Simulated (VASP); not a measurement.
# Zr (P-1) in VASP: a series of runs

Runs on Zr. Level: PBEsol. Tasks: single point.

Program: VASP 6.6.1. These are calculated values, not measurements. Logs are shortened: lines on timing, memory, paths and dates and some standing lists are left out, and cuts for length are marked.

**1. The cell of the first run**

The typed cell holds 2 atoms: a = 3.232 Å, b = 3.232 Å, c = 5.147 Å, α = 90.00°, β = 90.00°, γ = 120.00°.

**2. Single point, PBEsol (atom 1 (Zr) moved by (-0.600, -0.300) A along [1 1 0] and z)**

INCAR

```
SYSTEM = Zr
PREC = Accurate ; ENCUT = 500
EDIFF = 1E-6 ; ISMEAR = 0
SIGMA = 0.15 ; LREAL = .FALSE.
LASPH = .TRUE. ; NELM = 120
ALGO = Normal ; ISIF = 2
LWAVE = .FALSE. ; LCHARG = .FALSE.
GGA = PS ; NBANDS = 19
GGA_COMPAT = .FALSE.
```

KPOINTS

```
Automatic mesh
0
G
  18 18 10
  0 0 0
```

POSCAR

```
Zr
1.0
    3.2319982225      0.0000000000      0.0000000000
   -1.6159991112      2.7989925657      0.0000000000
    0.0000000000      0.0000000000      5.1470000000
Zr
2
Direct
    0.1262747284      0.5150892477      0.1917136196
    0.6666666667      0.3333333333      0.7500000000
```

Potentials or basis: VASP PAW PBE potentials, release 64 (Zr_sv).

Launch:

```
> cat potpaw_PBE.64/Zr_sv/POTCAR > POTCAR
> mpirun -np 1 vasp_std > vasp.out
```

OUTCAR:

```text
SYSTEM = Zr
   PREC = Accurate
   ENCUT = 500
   EDIFF = 1E-6
   ISMEAR = 0
   LREAL = .FALSE.
   LASPH = .TRUE.
   NELM = 120
   ISIF = 2
   GGA = PS

 ion  position               nearest neighbor table
   1  0.126  0.515  0.192-   2 2.62   2 3.10   2 3.15   2 3.25   2 3.56   2 3.70
   2  0.667  0.333  0.750-   1 2.62   1 3.10   1 3.15   1 3.25   1 3.56   1 3.70

  LATTYP: Found a hexagonal cell.
 ALAT       =     3.2319982225
 C/A-ratio  =     1.5925132521

  Lattice vectors:

 A1 = (   3.2319982225,   0.0000000000,   0.0000000000)
 A2 = (  -1.6159991112,   2.7989925657,   0.0000000000)
 A3 = (   0.0000000000,   0.0000000000,   5.1470000000)

Analysis of symmetry for initial positions (statically):
=====================================================================
 Subroutine PRICEL returns:
 Original cell was already a primitive cell.

 Routine SETGRP: Setting up the symmetry group for a
 hexagonal supercell.

 Subroutine GETGRP returns: Found  2 space group operations
 (whereof  1 operations were pure point group operations)
 out of a pool of 24 trial point group operations.

The static configuration has the point symmetry C_1 .
 The point group associated with its full space group is S_2 .

Analysis of symmetry for dynamics (positions and initial velocities):
=====================================================================
 Subroutine PRICEL returns:
 Original cell was already a primitive cell.

 Routine SETGRP: Setting up the symmetry group for a
 hexagonal supercell.

 Subroutine GETGRP returns: Found  2 space group operations
 (whereof  1 operations were pure point group operations)
 out of a pool of 24 trial point group operations.

The dynamic configuration has the point symmetry C_1 .
 The point group associated with its full space group is S_2 .

 Subroutine INISYM returns: Found  2 space group operations
 (whereof  1 operations are pure point group operations),
 and found     1 'primitive' translations

----------------------------------------------------------------------------------------

                                     Primitive cell

  volume of cell :      46.5615

  direct lattice vectors                    reciprocal lattice vectors
     3.231998223  0.000000000  0.000000000     0.309406111  0.178635701  0.000000000
    -1.615999111  2.798992566  0.000000000     0.000000000  0.357271403  0.000000000
     0.000000000  0.000000000  5.147000000     0.000000000  0.000000000  0.194287935

  length of vectors
     3.231998223  3.231998222  5.147000000     0.357271403  0.357271403  0.194287935

  position of ions in fractional coordinates (direct lattice)
     0.126274728  0.515089248  0.191713620
     0.666666667  0.333333333  0.750000000

  ion indices of the primitive-cell ions
   primitive index   ion index
                 1           1
                 2           2

----------------------------------------------------------------------------------------

 KPOINTS: Automatic mesh

Automatic generation of k-mesh.
 Grid dimensions read from file:
 generate k-points for:   18   18   10

 Generating k-lattice:

  Cartesian coordinates                     Fractional coordinates (reciprocal lattice)
     0.017189228  0.009924206  0.000000000     0.055555556  0.000000000  0.000000000
     0.000000000  0.019848411  0.000000000     0.000000000  0.055555556  0.000000000
     0.000000000  0.000000000  0.019428793     0.000000000  0.000000000  0.100000000

  Length of vectors
     0.019848411  0.019848411  0.019428793

  Shift w.r.t. Gamma in fractional coordinates (k-lattice)
     0.000000000  0.000000000  0.000000000

 Subroutine IBZKPT returns following result:
 ===========================================

 Found   1624 irreducible k-points:

 Following reciprocal coordinates:
            Coordinates               Weight
  0.000000  0.000000  0.000000      1.000000
  0.055556 -0.000000  0.000000      2.000000
  0.000000  0.055556  0.000000      2.000000
 -0.055556  0.055556  0.000000      2.000000
  0.111111 -0.000000  0.000000      2.000000
  0.000000  0.111111  0.000000      2.000000
[... 16 lines left out ...]
  0.444444  0.000000  0.000000      2.000000
  0.000000  0.444444  0.000000      2.000000
 [... further k-points ...]
   k-points           NKPTS =   1624   k-points in BZ     NKDIM =   1624   number of bands    NBANDS=     19
   number of dos      NEDOS =    301   number of ions     NIONS =      2
   total plane-waves  NPLWV =  23040
   dimension x,y,z NGX =    24 NGY =   24 NGZ =   40
   dimension x,y,z NGXF=    48 NGYF=   48 NGZF=   80
   ions per type =               2
   NGX,Y,Z   is equivalent  to a cutoff of  12.35, 12.35, 12.92 a.u.
   NGXF,Y,Z  is equivalent  to a cutoff of  24.69, 24.69, 25.84 a.u.
 SYSTEM =  Zr
   PREC   = accura    normal or accurate (medium, high low for compatibility)
   ISTART =      0    job   : 0-new  1-cont  2-samecut
   ICHARG =      2    charge: 1-file 2-atom 10-const
   ISPIN  =      1    spin polarized calculation?
   LNONCOLLINEAR =      F non collinear calculations
   LSORBIT =      F    spin-orbit coupling
   LASPH  =      T    aspherical Exc in radial PAW
   ENCUT  =  500.0 eV  36.75 Ry    6.06 a.u.   5.89  5.89  9.38*2*pi/ulx,y,z
   NELM   =    120;   NELMIN=  2; NELMDL= -5     # of ELM steps
   EDIFF  = 0.1E-05   stopping-criterion for ELM
   LREAL  =      F    real-space projection
   EDIFFG = 0.1E-04   stopping-criterion for IOM
   NSW    =      0    number of steps for IOM
   IBRION =     -1    ionic relax: 0-MD 1-quasi-New 2-CG
   NFREE  =      0    steps in history (QN), initial steepest desc. (CG)
   ISIF   =      2    stress and relaxation
   ISYM   =      2    0-nonsym 1-usesym 2-fastsym
   POTIM  = 0.5000    time-step for ionic-motion
   TEBEG  =    0.0;   TEEND  =   0.0 temperature during run
   PSTRESS=    0.0 pullay stress
   NELECT =      24.0000    total number of electrons
   NUPDOWN=      -1.0000    fix difference up-down
   EMIN   =  10.00;   EMAX   =-10.00  energy-range for DOS
   EFERMI =   0.00;   METHOD = LEGACY
   ISMEAR =     0;   SIGMA  =   0.15  broadening in eV -4-tet -1-fermi 0-gaus
   EFERMI_NEDOS =   21; number of points for ismear=-14 and -15
   IALGO  =     38    algorithm
   IMIX   =      4    mixing-type and parameters
     AMIX     =   0.40;   BMIX     =  1.00
     AMIX_MAG =   1.60;   BMIX_MAG =  1.00
  volume/ion in A,a.u.               =      23.28       157.11
  Fermi-wavevector in a.u.,A,eV,Ry     =   1.312612  2.480476 23.442147  1.722949
  Thomas-Fermi vector in A             =   2.442992
   LORBIT       =      0    0 simple, 1 ext, 2 COOP (PROOUT), +10 PAW based schemes
   GGA     = PS    functional components
   LHFCALC =     F    Hartree Fock is set to
   AEXX    =    0.0000 exact exchange contribution
   IVDW    =     0    specifies the selected vdW correction
   LEPSILON=     F    determine dielectric tensor
   LRPA    =     F    only Hartree local field effects (RPA)
 non-spin polarized calculation
 Gauss-broadening in eV      SIGMA  =   0.15
  energy-cutoff  :      500.00
  volume of cell :       46.56
 maximum number of plane-waves:      1196
   NGX = 11   NGY = 11   NGZ = 19

 number of electron      24.0000000 magnetization

 Free energy of the ion-electron system (eV)
  ---------------------------------------------------
  ext. energy  EPLUGINS =         0.00000000
  ---------------------------------------------------
  free energy    TOTEN  =       -17.80784849 eV

  energy without entropy =      -17.78447898  energy(sigma->0) =      -17.79616373

 E-fermi :   8.6667     XC(G=0): -11.1550

 val. band max:        8.6665651785   @ k =   0.2778   0.2778   0.2000
 cond. band min:       8.6676735773   @ k =   0.2778  -0.1667   0.3000
 fundamental gap:      0.0011083988
 Fermi energy:         8.6666632310

 k-point     1 :       0.0000    0.0000    0.0000
  band No.  band energies     occupation
      1     -39.9809      2.00000
      2     -39.6731      2.00000
      3     -18.8175      2.00000
      4     -17.6398      2.00000
      5     -17.5606      2.00000
      6     -17.4724      2.00000
[... 11 lines left out ...]
     18      11.8647      0.00000
     19      12.6982      0.00000

 k-point     2 :       0.0556   -0.0000    0.0000
  band No.  band energies     occupation
      1     -39.9768      2.00000
      2     -39.6721      2.00000
      3     -18.8103      2.00000
      4     -17.6642      2.00000
      5     -17.5723      2.00000
      6     -17.4721      2.00000
[... 11 lines left out ...]
     18      11.7590      0.00000
     19      12.8387      0.00000

 k-point     3 :       0.0000    0.0556    0.0000
  band No.  band energies     occupation
      1     -39.9777      2.00000
      2     -39.6713      2.00000
      3     -18.8121      2.00000
      4     -17.6481      2.00000
      5     -17.5839      2.00000
      6     -17.4927      2.00000
[... 11 lines left out ...]
     18      12.1989      0.00000
     19      12.7132      0.00000

 k-point     4 :      -0.0556    0.0556    0.0000
  band No.  band energies     occupation
      1     -39.9773      2.00000
      2     -39.6717      2.00000
      3     -18.8112      2.00000
      4     -17.6598      2.00000
      5     -17.5719      2.00000
      6     -17.4908      2.00000
[... 11 lines left out ...]
     18      12.1283      0.00000
     19      12.5522      0.00000

 k-point     5 :       0.1111   -0.0000    0.0000
  band No.  band energies     occupation
      1     -39.9651      2.00000
      2     -39.6692      2.00000
      3     -18.7899      2.00000
      4     -17.7304      2.00000
      5     -17.6039      2.00000
      6     -17.5014      2.00000
[... 11 lines left out ...]
     18      11.5360      0.00000
     19      13.1303      0.00000
[... 334 lines left out ...]
      2     -39.6199      2.00000
      3     -18.6712      2.00000
      4     -18.2903      2.00000
      5     -17.9231      2.00000
      6     -17.7630      2.00000
[... 11 lines left out ...]
     18      13.4223      0.00000
     19      13.5702      0.00000

 k-point    22 :      -0.3889    0.3889    0.0000
  band No.  band energies     occupation
      1     -39.8688      2.00000
      2     -39.6350      2.00000
      3     -18.6600      2.00000
      4     -18.2970      2.00000
      5     -17.9231      2.00000
      6     -17.6827      2.00000
[... 11 lines left out ...]
     18      13.3054      0.00000
     19      13.4642      0.00000

 k-point    23 :       0.4444    0.0000    0.0000
  band No.  band energies     occupation
      1     -39.8360      2.00000
      2     -39.6525      2.00000
      3     -18.6878      2.00000
      4     -18.2535      2.00000
      5     -17.9077      2.00000
      6     -17.8262      2.00000
[... 11 lines left out ...]
     18      13.9110      0.00000
     19      14.1814      0.00000

 k-point    24 :       0.0000    0.4444    0.0000
  band No.  band energies     occupation
      1     -39.8745      2.00000
      2     -39.6148      2.00000
      3     -18.6598      2.00000
      4     -18.3558      2.00000
      5     -17.9635      2.00000
      6     -17.7745      2.00000
[... 11 lines left out ...]
     18      13.9231      0.00000
     19      13.9561      0.00000

 [... further k-points ...]

------------------------ aborting loop because EDIFF is reached ----------------------------------------

  FORCE on cell =-STRESS in cart. coord.  units (eV):
  Direction    XX          YY          ZZ          XY          YZ          ZX
  --------------------------------------------------------------------------------------
  -------------------------------------------------------------------------------------
  Total       -0.4599470     -1.7562886      0.2369849      0.9119560      0.2639959      0.7135094
  in kB      -15.8267365    -60.4337371      8.1546295     31.3803263      9.0840765     24.5517944
  external PRESSURE =     -22.7019480 kB  Pullay stress =       0.0000000 kB

 VOLUME and BASIS-vectors are now :
 -----------------------------------------------------------------------------
  energy-cutoff  :      500.00
  volume of cell :       46.56
      direct lattice vectors                 reciprocal lattice vectors
     3.231998223  0.000000000  0.000000000     0.309406111  0.178635701  0.000000000
    -1.615999111  2.798992566  0.000000000     0.000000000  0.357271403  0.000000000
     0.000000000  0.000000000  5.147000000     0.000000000  0.000000000  0.194287935

 POSITION                                       TOTAL-FORCE (eV/Angst)
 -----------------------------------------------------------------------------------
     -0.42426      1.44173      0.98675         0.553194      0.233617      1.541034
      1.61600      0.93300      3.86025        -0.553194     -0.233617     -1.541034
 -----------------------------------------------------------------------------------
    total drift:                                0.000001     -0.000000     -0.000003

  FREE ENERGIE OF THE ION-ELECTRON SYSTEM (eV)
  ---------------------------------------------------
  free  energy   TOTEN  =       -17.8078484882 eV

  energy  without entropy=      -17.7844789766  energy(sigma->0) =      -17.79616373
```

Run time: 13 min. Hardware: 1 thread of Intel Xeon Platinum 8259CL at 2.50GHz (Skylake/Cascade Lake), shared host; peak memory 1.1 GiB.

Results:

- Free energy: -17.8078 eV
- Pressure: -2.3 GPa
- Largest force: 1.654 eV/Å
- Band gap on the k mesh: zero (bands 12 and 13 overlap by 1.42 eV)

Forces on the atoms (eV/Å):
```
Zr   0.553  0.234  1.541
Zr  -0.553 -0.234 -1.541
```

Levels at points of the mesh, in eV from the Fermi level:
| k point | band 9 | band 10 | band 11 | band 12 | band 13 | band 14 | band 15 | band 16 |
| --- | --- | --- | --- | --- | --- | --- | --- | --- |
| (0.00, 0.00, 0.00) | -5.39 | -2.83 | -0.26 | 0.84 | 1.04 | 1.20 | 1.86 | 1.97 |
| (0.50, 0.00, 0.00) | -2.61 | -1.69 | -0.58 | -0.54 | -0.26 | 0.71 | 1.28 | 4.78 |
| (0.00, 0.50, 0.00) | -2.71 | -2.70 | -2.24 | 0.35 | 0.51 | 1.70 | 2.69 | 4.50 |
| (0.50, 0.50, 0.00) | -2.49 | -2.42 | -1.87 | 0.20 | 0.54 | 1.33 | 2.05 | 3.71 |
| (0.00, 0.00, 0.50) | -3.90 | -3.65 | -0.91 | 0.65 | 0.70 | 0.75 | 1.16 | 1.73 |
| (0.50, 0.00, 0.50) | -2.90 | -2.82 | -1.44 | -0.52 | 1.81 | 2.02 | 2.12 | 3.21 |
| (0.00, 0.50, 0.50) | -2.59 | -2.27 | -1.65 | -1.06 | 1.23 | 1.24 | 3.27 | 3.62 |
| (0.50, 0.50, 0.50) | -2.78 | -2.53 | -1.55 | -1.19 | 1.61 | 1.66 | 3.43 | 3.47 |

Caveat: the cell differs from its parent crystal (atom 1 (Zr) moved by (-0.600, -0.300) A along [1 1 0] and z); the stress differs along the axes, from -6 to 1 GPa; the PAW data sets were made with another functional, which shifts forces and pressure a little.

**3. Single point, PBEsol (atom 1 (Zr) moved by (+0.600, -0.600) A along [1 1 0] and z)**

INCAR

```
ALGO     = Normal         # electronic algorithm
EDIFF    = 1E-6           # SCF threshold, eV
ENCUT    = 500            # plane-wave cutoff, eV
GGA      = PS             # functional
GGA_COMPAT= False        
ISIF     = 2              # what is computed and relaxed
ISMEAR   = 0              # smearing method
LASPH    = True           # aspherical terms in the spheres
LCHARG   = False          # write CHGCAR
LREAL    = False          # projectors in reciprocal space
LWAVE    = False          # write WAVECAR
NBANDS   = 19             # bands
NELM     = 120            # most SCF steps
PREC     = Accurate       # precision mode
SIGMA    = 0.15           # smearing width, eV
```

KPOINTS

```
k-points
0
Gamma
  18 18 10
```

Changes to POSCAR since step 2:

```diff
@@ -8,3 +8,3 @@
 Direct
-    0.1262747284      0.5150892477      0.1917136196
+    0.5403919382      0.8182440856      0.1334272392
     0.6666666667      0.3333333333      0.7500000000
```

Potentials or basis: VASP PAW PBE potentials, release 64 (Zr_sv).

Launch:

```
> cat potpaw_PBE.64/Zr_sv/POTCAR > POTCAR
> mpirun -np 1 vasp_std > vasp.out
```

Wall time 21 min (1 thread of AMD EPYC 9755, shared host); peak memory 1 GiB.

The run converged. Its results:

```
Free energy            : -17.0717 eV
Pressure               : 4.8 GPa
Largest force          : 3.839 eV/Å
Band gap on the k mesh : zero (bands 12 and 13 overlap by 0.91 eV)
```

Forces on the atoms (eV/Å):
```
Zr  -0.043  0.033  3.838
Zr   0.043 -0.033 -3.838
```

Stress tensor (GPa, compression positive):
```
-1.50 -5.61 -0.33
-5.61  5.53  0.45
-0.33  0.45 10.44
```

Levels at points of the mesh, in eV from the Fermi level:
| k point | band 10 | band 11 | band 12 | band 13 | band 14 | band 15 |
| --- | --- | --- | --- | --- | --- | --- |
| (0.00, 0.00, 0.00) | -3.18 | -0.61 | 0.25 | 0.56 | 1.25 | 1.83 |
| (0.50, 0.00, 0.00) | -2.49 | -2.29 | -0.11 | 0.69 | 2.20 | 3.62 |
| (0.00, 0.50, 0.00) | -1.84 | -0.52 | 0.20 | 0.37 | 0.77 | 2.12 |
| (0.50, 0.50, 0.00) | -2.14 | -0.89 | 0.30 | 0.43 | 0.93 | 2.61 |
| (0.00, 0.00, 0.50) | -3.45 | -1.60 | 0.33 | 0.53 | 0.88 | 1.21 |
| (0.50, 0.00, 0.50) | -1.81 | -1.76 | -0.53 | 0.60 | 1.45 | 3.79 |
| (0.00, 0.50, 0.50) | -2.47 | -1.29 | -0.47 | 2.19 | 2.33 | 2.73 |
| (0.50, 0.50, 0.50) | -2.47 | -1.23 | -0.84 | 2.24 | 2.25 | 3.51 |

Caveat: the cell differs from its parent crystal (atom 1 (Zr) moved by (+0.600, -0.600) A along [1 1 0] and z); the stress differs along the axes, from -2 to 10 GPa; the PAW data sets were made with another functional, which shifts forces and pressure a little.
